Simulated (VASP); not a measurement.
# BeTe (Pm-3m) in VASP: further runs

The runs below take BeTe through single point, with LDA.

Everything below comes from runs of VASP 6.6.1. Logs are shortened: lines on timing, memory, paths and dates and some standing lists are left out, and cuts for length are marked.

## (1) The cell of the first run

It takes space group Pm-3m (No. 221, cubic). Conventional cell: a = 3.225 Å, b = 3.225 Å, c = 3.225 Å, α = 90.00°, β = 90.00°, γ = 90.00°. Within 3.7 Å of Be (site symmetry m-3m) lie 8 Te at 2.79 Å and 6 Be at 3.23 Å. Te (site symmetry m-3m) has 8 Be at 2.79 Å and 6 Te at 3.23 Å within 3.7 Å.

## (2) Single point, LDA

The input, INCAR:

```
SYSTEM = BeTe
PREC     = Accurate       ! precision mode
ENCUT    = 600            ! plane-wave cutoff, eV
EDIFF    = 1E-6           ! SCF threshold, eV
ISMEAR   = 0              ! smearing method
SIGMA    = 0.05           ! smearing width, eV
LREAL    = .False.        ! projectors in reciprocal space
LASPH    = .True.         ! aspherical terms in the spheres
NELM     = 120            ! most SCF steps
ALGO     = Normal         ! electronic algorithm
ISIF     = 2              ! what is computed and relaxed
LWAVE    = .False.        ! write WAVECAR
LCHARG   = .False.        ! write CHGCAR
NBANDS   = 11             ! bands
GGA_COMPAT= .False.
```

The input, KPOINTS:

```
Automatic mesh
0
Gamma
  6 6 6
  0 0 0
```

The input, POSCAR:

```
BeTe
1.0
    3.2250786037      0.0000000000      0.0000000000
    0.0000000000      3.2250786037      0.0000000000
    0.0000000000      0.0000000000      3.2250786037
Be Te
1 1
Direct
    0.0000000000      0.0000000000      0.0000000000
    0.5000000000      0.5000000000      0.5000000000
```

Potentials or basis: VASP PAW LDA potentials, release 64 (Be, Te).

Launch:

```sh
> cat potpaw_LDA.64/Be/POTCAR potpaw_LDA.64/Te/POTCAR > POTCAR
> mpirun -np 1 vasp_std > vasp.out
```

OUTCAR:

```text
SYSTEM = BeTe
   PREC = Accurate
   ENCUT = 600
   EDIFF = 1E-6
   ISMEAR = 0
   LREAL = .False.
   LASPH = .True.
   NELM = 120
   ISIF = 2

 ion  position               nearest neighbor table
   1  0.000  0.000  0.000-   2 2.79   2 2.79   2 2.79   2 2.79   2 2.79   2 2.79   2 2.79   2 2.79

   2  0.500  0.500  0.500-   1 2.79   1 2.79   1 2.79   1 2.79   1 2.79   1 2.79   1 2.79   1 2.79

  LATTYP: Found a simple cubic cell.
 ALAT       =     3.2250786037

  Lattice vectors:

 A1 = (   3.2250786037,   0.0000000000,   0.0000000000)
 A2 = (   0.0000000000,   3.2250786037,   0.0000000000)
 A3 = (   0.0000000000,   0.0000000000,   3.2250786037)

Analysis of symmetry for initial positions (statically):
=====================================================================
 Subroutine PRICEL returns:
 Original cell was already a primitive cell.

 Routine SETGRP: Setting up the symmetry group for a
 simple cubic supercell.

 Subroutine GETGRP returns: Found 48 space group operations
 (whereof 48 operations were pure point group operations)
 out of a pool of 48 trial point group operations.

The static configuration has the point symmetry O_h .

Analysis of symmetry for dynamics (positions and initial velocities):
=====================================================================
 Subroutine PRICEL returns:
 Original cell was already a primitive cell.

 Routine SETGRP: Setting up the symmetry group for a
 simple cubic supercell.

 Subroutine GETGRP returns: Found 48 space group operations
 (whereof 48 operations were pure point group operations)
 out of a pool of 48 trial point group operations.

The dynamic configuration has the point symmetry O_h .

 Subroutine INISYM returns: Found 48 space group operations
 (whereof 48 operations are pure point group operations),
 and found     1 'primitive' translations

----------------------------------------------------------------------------------------

                                     Primitive cell

  volume of cell :      33.5445

  direct lattice vectors                    reciprocal lattice vectors
     3.225078604  0.000000000  0.000000000     0.310069962  0.000000000  0.000000000
     0.000000000  3.225078604  0.000000000     0.000000000  0.310069962  0.000000000
     0.000000000  0.000000000  3.225078604     0.000000000  0.000000000  0.310069962

  length of vectors
     3.225078604  3.225078604  3.225078604     0.310069962  0.310069962  0.310069962

  position of ions in fractional coordinates (direct lattice)
     0.000000000  0.000000000  0.000000000
     0.500000000  0.500000000  0.500000000

  ion indices of the primitive-cell ions
   primitive index   ion index
                 1           1
                 2           2

----------------------------------------------------------------------------------------

 KPOINTS: Automatic mesh

Automatic generation of k-mesh.
 Grid dimensions read from file:
 generate k-points for:    6    6    6

 Generating k-lattice:

  Cartesian coordinates                     Fractional coordinates (reciprocal lattice)
     0.051678327  0.000000000  0.000000000     0.166666667  0.000000000  0.000000000
     0.000000000  0.051678327  0.000000000     0.000000000  0.166666667  0.000000000
     0.000000000  0.000000000  0.051678327     0.000000000  0.000000000  0.166666667

  Length of vectors
     0.051678327  0.051678327  0.051678327

  Shift w.r.t. Gamma in fractional coordinates (k-lattice)
     0.000000000  0.000000000  0.000000000

 Subroutine IBZKPT returns following result:
 ===========================================

 Found     20 irreducible k-points:

 Following reciprocal coordinates:
            Coordinates               Weight
  0.000000  0.000000  0.000000      1.000000
  0.166667  0.000000  0.000000      6.000000
  0.333333  0.000000  0.000000      6.000000
  0.500000  0.000000  0.000000      3.000000
  0.166667  0.166667  0.000000     12.000000
  0.333333  0.166667  0.000000     24.000000
[... 12 lines left out ...]
  0.500000  0.500000  0.333333      6.000000
  0.500000  0.500000  0.500000      1.000000
   k-points           NKPTS =     20   k-points in BZ     NKDIM =     20   number of bands    NBANDS=     11
   number of dos      NEDOS =    301   number of ions     NIONS =      2
   total plane-waves  NPLWV =  21952
   dimension x,y,z NGX =    28 NGY =   28 NGZ =   28
   dimension x,y,z NGXF=    56 NGYF=   56 NGZF=   56
   ions per type =               1   1
   NGX,Y,Z   is equivalent  to a cutoff of  14.43, 14.43, 14.43 a.u.
   NGXF,Y,Z  is equivalent  to a cutoff of  28.87, 28.87, 28.87 a.u.
 SYSTEM =  BeTe
   PREC   = accura    normal or accurate (medium, high low for compatibility)
   ISTART =      0    job   : 0-new  1-cont  2-samecut
   ICHARG =      2    charge: 1-file 2-atom 10-const
   ISPIN  =      1    spin polarized calculation?
   LNONCOLLINEAR =      F non collinear calculations
   LSORBIT =      F    spin-orbit coupling
   LASPH  =      T    aspherical Exc in radial PAW
   ENCUT  =  600.0 eV  44.10 Ry    6.64 a.u.   6.44  6.44  6.44*2*pi/ulx,y,z
   NELM   =    120;   NELMIN=  2; NELMDL= -5     # of ELM steps
   EDIFF  = 0.1E-05   stopping-criterion for ELM
   LREAL  =      F    real-space projection
   EDIFFG = 0.1E-04   stopping-criterion for IOM
   NSW    =      0    number of steps for IOM
   IBRION =     -1    ionic relax: 0-MD 1-quasi-New 2-CG
   NFREE  =      0    steps in history (QN), initial steepest desc. (CG)
   ISIF   =      2    stress and relaxation
   ISYM   =      2    0-nonsym 1-usesym 2-fastsym
   POTIM  = 0.5000    time-step for ionic-motion
   TEBEG  =    0.0;   TEEND  =   0.0 temperature during run
   PSTRESS=    0.0 pullay stress
   NELECT =       8.0000    total number of electrons
   NUPDOWN=      -1.0000    fix difference up-down
   EMIN   =  10.00;   EMAX   =-10.00  energy-range for DOS
   EFERMI =   0.00;   METHOD = LEGACY
   ISMEAR =     0;   SIGMA  =   0.05  broadening in eV -4-tet -1-fermi 0-gaus
   EFERMI_NEDOS =   21; number of points for ismear=-14 and -15
   IALGO  =     38    algorithm
   IMIX   =      4    mixing-type and parameters
     AMIX     =   0.40;   BMIX     =  1.00
     AMIX_MAG =   1.60;   BMIX_MAG =  1.00
  volume/ion in A,a.u.               =      16.77       113.18
  Fermi-wavevector in a.u.,A,eV,Ry     =   1.015230  1.918507 14.023421  1.030692
  Thomas-Fermi vector in A             =   2.148504
   LORBIT       =      0    0 simple, 1 ext, 2 COOP (PROOUT), +10 PAW based schemes
   GGA     = CA    functional components
   LHFCALC =     F    Hartree Fock is set to
   AEXX    =    0.0000 exact exchange contribution
   IVDW    =     0    specifies the selected vdW correction
   LEPSILON=     F    determine dielectric tensor
   LRPA    =     F    only Hartree local field effects (RPA)
 non-spin polarized calculation
 Gauss-broadening in eV      SIGMA  =   0.05
  energy-cutoff  :      600.00
  volume of cell :       33.54
 maximum number of plane-waves:      1141
 NGX is ok and might be reduce to    28

 number of electron       8.0000000 magnetization

 Free energy of the ion-electron system (eV)
  ---------------------------------------------------
  ext. energy  EPLUGINS =         0.00000000
  ---------------------------------------------------
  free energy    TOTEN  =        -6.56084891 eV

  energy without entropy =       -6.55845777  energy(sigma->0) =       -6.55965334

 E-fermi :   9.4110     XC(G=0): -10.7162

 val. band max:        9.4013162627   @ k =   0.3333   0.3333   0.0000
 cond. band min:       9.4489389854   @ k =   0.3333   0.0000   0.0000
 fundamental gap:      0.0476227227
 Fermi energy:         9.4110269860

 k-point     1 :       0.0000    0.0000    0.0000
  band No.  band energies     occupation
      1      -5.6771      2.00000
      2       7.9787      2.00000
      3       7.9787      2.00000
      4       7.9787      2.00000
      5      10.8527      0.00000
      6      13.2928      0.00000
      7      13.2928      0.00000
      8      18.4404      0.00000
      9      18.4404      0.00000
     10      18.4404      0.00000
     11      24.1323      0.00000

 k-point     2 :       0.1667    0.0000    0.0000
  band No.  band energies     occupation
      1      -5.3443      2.00000
      2       5.4067      2.00000
      3       8.3674      2.00000
      4       8.3674      2.00000
      5      11.5516      0.00000
      6      13.6336      0.00000
      7      15.9916      0.00000
      8      17.1581      0.00000
      9      17.1581      0.00000
     10      17.5427      0.00000
     11      22.2067      0.00000

 k-point     3 :       0.3333    0.0000    0.0000
  band No.  band energies     occupation
      1      -4.4618      2.00000
      2       2.3238      2.00000
      3       9.4489      0.28358
      4       9.4489      0.28358
      5      12.2285      0.00000
      6      14.6393      0.00000
      7      14.6786      0.00000
      8      14.6786      0.00000
      9      15.7874      0.00000
     10      19.0766      0.00000
     11      20.9662      0.00000

 k-point     4 :       0.5000    0.0000    0.0000
  band No.  band energies     occupation
      1      -3.7833      2.00000
      2       0.8694      2.00000
      3      10.4526      0.00000
      4      10.4526      0.00000
      5      12.7671      0.00000
      6      13.1125      0.00000
      7      13.1125      0.00000
      8      14.8059      0.00000
      9      15.8393      0.00000
     10      17.1636      0.00000
     11      24.8085      0.00000

 k-point     5 :       0.1667    0.1667    0.0000
  band No.  band energies     occupation
      1      -5.0094      2.00000
      2       5.7242      2.00000
      3       5.7934      2.00000
      4       8.7491      2.00000
      5      12.4584      0.00000
      6      14.9044      0.00000
      7      15.7186      0.00000
      8      16.5999      0.00000
      9      16.7843      0.00000
     10      17.7886      0.00000
     11      21.5503      0.00000
[... 155 lines left out ...]
 k-point    17 :       0.3333    0.3333    0.3333
  band No.  band energies     occupation
      1      -1.9451      2.00000
      2       4.6729      2.00000
      3       4.9577      2.00000
      4       4.9577      2.00000
      5      10.4148      0.00000
      6      10.6685      0.00000
      7      10.6685      0.00000
      8      14.3133      0.00000
      9      23.2404      0.00000
     10      24.1178      0.00000
     11      24.1178      0.00000

 k-point    18 :       0.5000    0.3333    0.3333
  band No.  band energies     occupation
      1      -1.2263      2.00000
      2       3.3435      2.00000
      3       5.4321      2.00000
      4       5.9309      2.00000
      5       8.9816      2.00000
      6       9.2444      2.00000
      7      11.5463      0.00000
      8      12.8699      0.00000
      9      24.4666      0.00000
     10      24.5316      0.00000
     11      24.8929      0.00000

 k-point    19 :       0.5000    0.5000    0.3333
  band No.  band energies     occupation
      1      -0.5074      2.00000
      2       4.1340      2.00000
      3       4.1340      2.00000
      4       6.5866      2.00000
      5       7.6738      2.00000
      6       9.9626      0.00000
      7       9.9626      0.00000
      8      11.4918      0.00000
      9      25.7791      0.00000
     10      25.7793      0.00000
     11      26.1410      0.00000

 k-point    20 :       0.5000    0.5000    0.5000
  band No.  band energies     occupation
      1       0.1757      2.00000
      2       5.0890      2.00000
      3       5.0890      2.00000
      4       5.0890      2.00000
      5       8.2829      2.00000
      6       8.2829      2.00000
      7       8.2829      2.00000
      8      10.3999      0.00000
      9      27.1610      0.00000
     10      27.1610      0.00000
     11      27.1610      0.00000

------------------------ aborting loop because EDIFF is reached ----------------------------------------

  FORCE on cell =-STRESS in cart. coord.  units (eV):
  Direction    XX          YY          ZZ          XY          YZ          ZX
  --------------------------------------------------------------------------------------
  -------------------------------------------------------------------------------------
  Total        1.1324573      1.1324573      1.1324573      0.0000000     -0.0000000      0.0000000
  in kB       54.0893157     54.0893157     54.0893157      0.0000000     -0.0000000      0.0000000
  external PRESSURE =      54.0893157 kB  Pullay stress =       0.0000000 kB

 VOLUME and BASIS-vectors are now :
 -----------------------------------------------------------------------------
  energy-cutoff  :      600.00
  volume of cell :       33.54
      direct lattice vectors                 reciprocal lattice vectors
     3.225078604  0.000000000  0.000000000     0.310069962  0.000000000  0.000000000
     0.000000000  3.225078604  0.000000000     0.000000000  0.310069962  0.000000000
     0.000000000  0.000000000  3.225078604     0.000000000  0.000000000  0.310069962

 POSITION                                       TOTAL-FORCE (eV/Angst)
 -----------------------------------------------------------------------------------
      0.00000      0.00000      0.00000         0.000000      0.000000      0.000000
      1.61254      1.61254      1.61254         0.000000      0.000000      0.000000
 -----------------------------------------------------------------------------------
    total drift:                               -0.000000      0.000000      0.000000

  FREE ENERGIE OF THE ION-ELECTRON SYSTEM (eV)
  ---------------------------------------------------
  free  energy   TOTEN  =        -6.5608489065 eV

  energy  without entropy=       -6.5584577711  energy(sigma->0) =       -6.55965334
```

Run time: 8 s. Hardware: 1 thread of Intel Xeon Platinum 8259CL at 2.50GHz (Skylake/Cascade Lake), shared host; peak memory 0.14 GiB.

What came out:

```yaml
Free_energy: -6.5608 eV
Pressure: 5.4 GPa
Band_gap_on_the_k_mesh: zero (bands 4 and 5 overlap by 3.07 eV)
```

Caveat: the cell stands under pressure; spin-orbit coupling is left out, which moves the levels of the heavy elements.

(Continued in part 2 of 2.)

The gap in the log of VASP goes by the Fermi energy; the results here count the filled bands.